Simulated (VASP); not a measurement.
# TiN in VASP: single point with LDA

Aim: the single point of TiN with LDA.

Everything below comes from runs of VASP 6.6.1. Logs are shortened: lines on timing, memory, paths and dates and some standing lists are left out, and cuts for length are marked.

## (1) The cell of the first run

The cell holds a slab with vacuum, 8 atoms: a = 2.763 Å, b = 2.763 Å, c = 26.625 Å, α = 90.00°, β = 90.00°, γ = 90.00°.

## (2) Single point, LDA

INCAR reads:

```
ALGO = Normal ; DIPOL = 0.5 0.5 0.650
EDIFF = 1E-6 ; ENCUT = 520
GGA_COMPAT = F ; IDIPOL = 3
ISIF = 2 ; ISMEAR = 1
LASPH = T ; LCHARG = F
LDIPOL = T ; LREAL = F
LWAVE = F ; NBANDS = 44
NELM = 120 ; NELMDL = -8
PREC = Accurate ; SIGMA = 0.1
```

KPOINTS reads:

```
k-points
0
Gamma
  12 12 1
```

POSCAR reads:

```
TiN
1.0
    2.7629502316      0.0000000000      0.0000000000
    0.0000000000      2.7629502316      0.0000000000
    0.0000000000      0.0000000000     26.6252992301
Ti N
4 4
Direct
    0.0000000000      0.0000000000      0.5316957111
    0.5000000000      0.5000000000      0.6060407323
    0.0000000000      0.0000000000      0.6928918581
    0.5000000000      0.5000000000      0.7670080828
    0.5000000000      0.5000000000      0.5247174039
    0.0000000000      0.0000000000      0.6109270706
    0.5000000000      0.5000000000      0.6888998473
    0.0000000000      0.0000000000      0.7758108758
```

Potentials or basis: VASP PAW LDA potentials, release 64 (Ti_sv, N).

The run is started by

```sh
$ cat potpaw_LDA.64/Ti_sv/POTCAR potpaw_LDA.64/N/POTCAR > POTCAR
$ mpirun -np 1 vasp_std > vasp.out
```

OUTCAR:

```text
EDIFF = 1E-6
   ENCUT = 520
   ISIF = 2
   ISMEAR = 1
   LASPH = T
   LREAL = F
   NELM = 120
   NELMDL = -8
   PREC = Accurate

 ion  position               nearest neighbor table
   1  0.000  0.000  0.532-   5 1.96   5 1.96   5 1.96   5 1.96   6 2.11   2 2.78   2 2.78   2 2.78
                             2 2.78
   2  0.500  0.500  0.606-   6 1.96   6 1.96   6 1.96   6 1.96   5 2.17   7 2.21   1 2.78   1 2.78
                             1 2.78   1 2.78
   3  0.000  0.000  0.693-   7 1.96   7 1.96   7 1.96   7 1.96   6 2.18   8 2.21   4 2.78   4 2.78
                             4 2.78   4 2.78
   4  0.500  0.500  0.767-   8 1.97   8 1.97   8 1.97   8 1.97   7 2.08   3 2.78   3 2.78   3 2.78
                             3 2.78
   5  0.500  0.500  0.525-   1 1.96   1 1.96   1 1.96   1 1.96   2 2.17
   6  0.000  0.000  0.611-   2 1.96   2 1.96   2 1.96   2 1.96   1 2.11   3 2.18
   7  0.500  0.500  0.689-   3 1.96   3 1.96   3 1.96   3 1.96   4 2.08   2 2.21
   8  0.000  0.000  0.776-   4 1.97   4 1.97   4 1.97   4 1.97   3 2.21

  LATTYP: Found a simple tetragonal cell.
 ALAT       =     2.7629502316
 C/A-ratio  =     9.6365468062

  Lattice vectors:

 A1 = (   2.7629502316,   0.0000000000,   0.0000000000)
 A2 = (   0.0000000000,   2.7629502316,   0.0000000000)
 A3 = (   0.0000000000,   0.0000000000,  26.6252992301)

Analysis of symmetry for initial positions (statically):
=====================================================================
 Subroutine PRICEL returns:
 Original cell was already a primitive cell.

 Routine SETGRP: Setting up the symmetry group for a
 simple tetragonal supercell.

 Subroutine GETGRP returns: Found  8 space group operations
 (whereof  8 operations were pure point group operations)
 out of a pool of 16 trial point group operations.

The static configuration has the point symmetry C_4v.

Analysis of symmetry for dynamics (positions and initial velocities):
=====================================================================
 Subroutine PRICEL returns:
 Original cell was already a primitive cell.

 Routine SETGRP: Setting up the symmetry group for a
 simple tetragonal supercell.

 Subroutine GETGRP returns: Found  8 space group operations
 (whereof  8 operations were pure point group operations)
 out of a pool of 16 trial point group operations.

The dynamic configuration has the point symmetry C_4v.

 Subroutine INISYM returns: Found  8 space group operations
 (whereof  8 operations are pure point group operations),
 and found     1 'primitive' translations

----------------------------------------------------------------------------------------

                                     Primitive cell

  volume of cell :     203.2547

  direct lattice vectors                    reciprocal lattice vectors
     2.762950232  0.000000000  0.000000000     0.361931963  0.000000000  0.000000000
     0.000000000  2.762950232  0.000000000     0.000000000  0.361931963  0.000000000
     0.000000000  0.000000000 26.625299230     0.000000000  0.000000000  0.037558263

  length of vectors
     2.762950232  2.762950232 26.625299230     0.361931963  0.361931963  0.037558263

  position of ions in fractional coordinates (direct lattice)
     0.000000000  0.000000000  0.531695711
     0.500000000  0.500000000  0.606040732
     0.000000000  0.000000000  0.692891858
     0.500000000  0.500000000  0.767008083
     0.500000000  0.500000000  0.524717404
     0.000000000  0.000000000  0.610927071
     0.500000000  0.500000000  0.688899847
     0.000000000  0.000000000  0.775810876

  ion indices of the primitive-cell ions
   primitive index   ion index
                 1           1
                 2           2
                 3           3
                 4           4
                 5           5
                 6           6
                 7           7
                 8           8

----------------------------------------------------------------------------------------

 KPOINTS: k-points

Automatic generation of k-mesh.
 Grid dimensions read from file:
 generate k-points for:   12   12    1

 Generating k-lattice:

  Cartesian coordinates                     Fractional coordinates (reciprocal lattice)
     0.030160997  0.000000000  0.000000000     0.083333333  0.000000000  0.000000000
     0.000000000  0.030160997  0.000000000     0.000000000  0.083333333  0.000000000
     0.000000000  0.000000000  0.037558263     0.000000000  0.000000000  1.000000000

  Length of vectors
     0.030160997  0.030160997  0.037558263

  Shift w.r.t. Gamma in fractional coordinates (k-lattice)
     0.000000000  0.000000000  0.000000000

 Subroutine IBZKPT returns following result:
 ===========================================

 Found     28 irreducible k-points:

 Following reciprocal coordinates:
            Coordinates               Weight
  0.000000  0.000000  0.000000      1.000000
  0.083333  0.000000  0.000000      4.000000
  0.166667  0.000000  0.000000      4.000000
  0.250000  0.000000  0.000000      4.000000
  0.333333  0.000000  0.000000      4.000000
  0.416667  0.000000  0.000000      4.000000
[... 16 lines left out ...]
  0.333333  0.333333  0.000000      4.000000
  0.416667  0.333333  0.000000      8.000000
 [... further k-points ...]
   k-points           NKPTS =     28   k-points in BZ     NKDIM =     28   number of bands    NBANDS=     44
   number of dos      NEDOS =    301   number of ions     NIONS =      8
   total plane-waves  NPLWV = 115200
   dimension x,y,z NGX =    24 NGY =   24 NGZ =  200
   dimension x,y,z NGXF=    48 NGYF=   48 NGZF=  400
   ions per type =               4   4
   NGX,Y,Z   is equivalent  to a cutoff of  14.44, 14.44, 12.49 a.u.
   NGXF,Y,Z  is equivalent  to a cutoff of  28.88, 28.88, 24.98 a.u.
 SYSTEM =  unknown system
   PREC   = accura    normal or accurate (medium, high low for compatibility)
   ISTART =      0    job   : 0-new  1-cont  2-samecut
   ICHARG =      2    charge: 1-file 2-atom 10-const
   ISPIN  =      1    spin polarized calculation?
   LNONCOLLINEAR =      F non collinear calculations
   LSORBIT =      F    spin-orbit coupling
   LASPH  =      T    aspherical Exc in radial PAW
   ENCUT  =  520.0 eV  38.22 Ry    6.18 a.u.   5.14  5.14 49.51*2*pi/ulx,y,z
   NELM   =    120;   NELMIN=  2; NELMDL= -8     # of ELM steps
   EDIFF  = 0.1E-05   stopping-criterion for ELM
   LREAL  =      F    real-space projection
   EDIFFG = 0.1E-04   stopping-criterion for IOM
   NSW    =      0    number of steps for IOM
   IBRION =     -1    ionic relax: 0-MD 1-quasi-New 2-CG
   NFREE  =      0    steps in history (QN), initial steepest desc. (CG)
   ISIF   =      2    stress and relaxation
   ISYM   =      2    0-nonsym 1-usesym 2-fastsym
   POTIM  = 0.5000    time-step for ionic-motion
   TEBEG  =    0.0;   TEEND  =   0.0 temperature during run
   PSTRESS=    0.0 pullay stress
   NELECT =      68.0000    total number of electrons
   NUPDOWN=      -1.0000    fix difference up-down
   EMIN   =  10.00;   EMAX   =-10.00  energy-range for DOS
   EFERMI =   0.00;   METHOD = LEGACY
   ISMEAR =     1;   SIGMA  =   0.10  broadening in eV -4-tet -1-fermi 0-gaus
   EFERMI_NEDOS =   21; number of points for ismear=-14 and -15
   IALGO  =     38    algorithm
   IMIX   =      4    mixing-type and parameters
     AMIX     =   0.40;   BMIX     =  1.00
     AMIX_MAG =   1.60;   BMIX_MAG =  1.00
  volume/ion in A,a.u.               =      25.41       171.45
  Fermi-wavevector in a.u.,A,eV,Ry     =   1.136486  2.147648 17.573305  1.291601
  Thomas-Fermi vector in A             =   2.273192
   LORBIT       =      0    0 simple, 1 ext, 2 COOP (PROOUT), +10 PAW based schemes
   GGA     = CA    functional components
   LHFCALC =     F    Hartree Fock is set to
   AEXX    =    0.0000 exact exchange contribution
   IVDW    =     0    specifies the selected vdW correction
   LEPSILON=     F    determine dielectric tensor
   LRPA    =     F    only Hartree local field effects (RPA)
 non-spin polarized calculation
 Methfessel and Paxton  Order N= 1 SIGMA  =   0.10
  energy-cutoff  :      520.00
  volume of cell :      203.25
 maximum number of plane-waves:      5516
 NGX is ok and might be reduce to    24
   NGX = 11   NGY = 11   NGZ = 99

 dipolmoment           0.000000      0.000000     -0.008217 electrons x Angstroem

 number of electron      68.0000008 magnetization

 dipolmoment           0.000000      0.000000      0.006311 electrons x Angstroem

 Free energy of the ion-electron system (eV)
  ---------------------------------------------------
  ext. energy  EPLUGINS =         0.00000000
  ---------------------------------------------------
  free energy    TOTEN  =       -83.53701164 eV

  energy without entropy =      -83.53825778  energy(sigma->0) =      -83.53742702

 E-fermi :   2.1167     XC(G=0):  -5.3526

 val. band max:        2.1110111640   @ k =   0.1667   0.0000   0.0000
 cond. band min:       2.1261506025   @ k =   0.0833   0.0833   0.0000
 fundamental gap:      0.0151394385
 Fermi energy:         2.1167363538

 k-point     1 :       0.0000    0.0000    0.0000
  band No.  band energies     occupation
      1     -54.6457      2.00000
      2     -54.5926      2.00000
      3     -54.4591      2.00000
      4     -54.4151      2.00000
      5     -31.6739      2.00000
      6     -31.5071      2.00000
[... 36 lines left out ...]
     43       3.6840     -0.00000
     44       3.6847     -0.00000

 k-point     2 :       0.0833    0.0000    0.0000
  band No.  band energies     occupation
      1     -54.6361      2.00000
      2     -54.5840      2.00000
      3     -54.4552      2.00000
      4     -54.4118      2.00000
      5     -31.6607      2.00000
      6     -31.5130      2.00000
[... 36 lines left out ...]
     43       4.0508     -0.00000
     44       4.1884      0.00000

 k-point     3 :       0.1667    0.0000    0.0000
  band No.  band energies     occupation
      1     -54.6093      2.00000
      2     -54.5599      2.00000
      3     -54.4450      2.00000
      4     -54.4030      2.00000
      5     -31.6292      2.00000
      6     -31.5519      2.00000
[... 36 lines left out ...]
     43       4.4960      0.00000
     44       4.9212      0.00000

 k-point     4 :       0.2500    0.0000    0.0000
  band No.  band energies     occupation
      1     -54.5705      2.00000
      2     -54.5255      2.00000
      3     -54.4328      2.00000
      4     -54.3925      2.00000
      5     -31.6709      2.00000
      6     -31.6312      2.00000
[... 882 lines left out ...]
     43       5.3628      0.00000
     44       5.3629      0.00000

 k-point    23 :       0.3333    0.3333    0.0000
  band No.  band energies     occupation
      1     -54.4376      2.00000
      2     -54.4054      2.00000
      3     -54.3719      2.00000
      4     -54.3321      2.00000
      5     -31.6805      2.00000
      6     -31.6557      2.00000
[... 36 lines left out ...]
     43       5.1743      0.00000
     44       5.2639      0.00000

 k-point    24 :       0.4167    0.3333    0.0000
  band No.  band energies     occupation
      1     -54.4131      2.00000
      2     -54.3841      2.00000
      3     -54.3611      2.00000
      4     -54.3203      2.00000
      5     -31.7586      2.00000
      6     -31.7384      2.00000
[... 36 lines left out ...]
     43       5.4242      0.00000
     44       5.4931      0.00000

 [... further k-points ...]

------------------------ aborting loop because EDIFF is reached ----------------------------------------

 vacuum level on the upper side and lower side of the slab       (xc-potential included)        -0.234        -0.381

  FORCE on cell =-STRESS in cart. coord.  units (eV):
  Direction    XX          YY          ZZ          XY          YZ          ZX
  --------------------------------------------------------------------------------------
  -------------------------------------------------------------------------------------
  Total       23.5452817     23.5452817      0.4728091      0.0000000      0.0000000      0.0000000
  in kB      185.5982394    185.5982394      3.7269688      0.0000000      0.0000000      0.0000000
  external PRESSURE =     124.9744825 kB  Pullay stress =       0.0000000 kB

 VOLUME and BASIS-vectors are now :
 -----------------------------------------------------------------------------
  energy-cutoff  :      520.00
  volume of cell :      203.25
      direct lattice vectors                 reciprocal lattice vectors
     2.762950232  0.000000000  0.000000000     0.361931963  0.000000000  0.000000000
     0.000000000  2.762950232  0.000000000     0.000000000  0.361931963  0.000000000
     0.000000000  0.000000000 26.625299230     0.000000000  0.000000000  0.037558263

 POSITION                                       TOTAL-FORCE (eV/Angst)
 -----------------------------------------------------------------------------------
      0.00000      0.00000     14.15656        -0.000000     -0.000000      0.228116
      1.38148      1.38148     16.13602        -0.000000     -0.000000      0.336165
      0.00000      0.00000     18.44845        -0.000000     -0.000000     -0.115949
      1.38148      1.38148     20.42182         0.000000     -0.000000      0.211303
      1.38148      1.38148     13.97076        -0.000000     -0.000000     -0.310445
      0.00000      0.00000     16.26612        -0.000000     -0.000000     -0.296954
      1.38148      1.38148     18.34216        -0.000000      0.000000      0.014347
      0.00000      0.00000     20.65620        -0.000000     -0.000000     -0.066582
 -----------------------------------------------------------------------------------
    total drift:                                0.000000     -0.000000     -0.000299

  FREE ENERGIE OF THE ION-ELECTRON SYSTEM (eV)
  ---------------------------------------------------
  free  energy   TOTEN  =       -83.5370116361 eV

  energy  without entropy=      -83.5382577825  energy(sigma->0) =      -83.53742702

 vacuum level on the upper side and lower side of the slab         5.059         4.909
```

It took 8.2 min on 1 thread of Intel Xeon Platinum 8375C at 2.90GHz (Ice Lake), shared host; peak memory 0.38 GiB.

Results:

| Item | Value |
| --- | --- |
| Free energy | -83.5370 eV |
| Largest force | 0.336 eV/Å |
| Band gap on the k mesh | zero (bands 34 and 35 overlap by 3.21 eV) |

Forces in eV/Å, atoms in the order of the input:
```
Ti   0.000  0.000  0.228
Ti   0.000  0.000  0.336
Ti   0.000  0.000 -0.116
Ti   0.000  0.000  0.211
N    0.000  0.000 -0.310
N    0.000  0.000 -0.297
N    0.000  0.000  0.014
N    0.000  0.000 -0.067
```
